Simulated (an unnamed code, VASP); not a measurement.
**KF: VASP beside the unnamed code**

The input INCAR:

```
PREC = Accurate
ENCUT = 520
EDIFF = 1E-6
ISMEAR = 0
SIGMA = 0.05
LREAL = False
LASPH = True
NELM = 100
ALGO = Normal
ISIF = 2
LWAVE = False
LCHARG = False
GGA = PE
NBANDS = 15
```

The input KPOINTS:

```
regular mesh
0
Gamma
  8 8 8
```

The input POSCAR:

```
KF
1.0
    0.0000000000      2.7105354767      3.0154707178
    2.6156667350      0.0000000000      3.0154707178
    2.6156667350      2.7105354767      0.0000000000
K F
1 1
Direct
    0.0000000000      0.0000000000      0.0000000000
    0.5000000000      0.5000000000      0.5000000000
```

Input for the unnamed code:

```yaml
crystal:
  lattice:
    - [0.0, 2.7105354767, 3.0154707178]
    - [2.615666735, 0.0, 3.0154707178]
    - [2.615666735, 2.7105354767, 0.0]
  atoms:
    - { symbol: K, position: [0.0, 0.0, 0.0] }
    - { symbol: F, position: [0.5, 0.5, 0.5] }
basis:
  ecutwfc: 520.0
kpoints:
  mp_grid: { grid: [8, 8, 8] }
hamiltonian:
  xc: pbe
scf:
  occupations: { method: gaussian, width: 0.05 }
output:
  forces: true
  stress: true
  eigenvalues: true
```

Change from the starting cell: normal strain along x -0.0350, normal strain along z +0.1125.

Alike in both runs: task single point; functional PBE; k mesh 8 × 8 × 8; occupations gaussian, width 0.05 eV; no spin polarisation.

```csv
,VASP,unnamed code
version,VASP 6.6.1,unnamed code
potentials or method,"VASP PAW PBE potentials, release 64 (K_sv, F)","scalar-relativistic, plane waves, PAW"
plane-wave cutoff (eV),520,520
valence electrons in the cell,16,16
```

VASP gave:

```
gap on the k mesh at the Fermi level (eV)                     : 5.50
least direct gap on the mesh (eV)                             : 5.50
pressure (GPa)                                                : -0.8
traceless stress, the component that is largest in VASP (GPa) : -2.07
```

Problem. Estimate the unnamed code's values.

Solution. gap on the k mesh at the Fermi level (eV): 5.51; least direct gap on the mesh (eV): 5.51; pressure (GPa): -0.8; traceless stress, the component that is largest in VASP (GPa): -1.97.

Run times:

- unnamed code: 1.6 s of wall time on 1 thread of an Intel Xeon 6975P-C (Granite Rapids), started by `dft run input.yaml --threads 1 --pin off --max-ram 2048MiB --backend cpu --events-out ev --progress --plain --runs-dir out`.

Each time is that of a single run on a host shared with other jobs, which can slow it. A time includes anything else that the run computed. The unnamed code was a development build. These times show the scale of the cost.
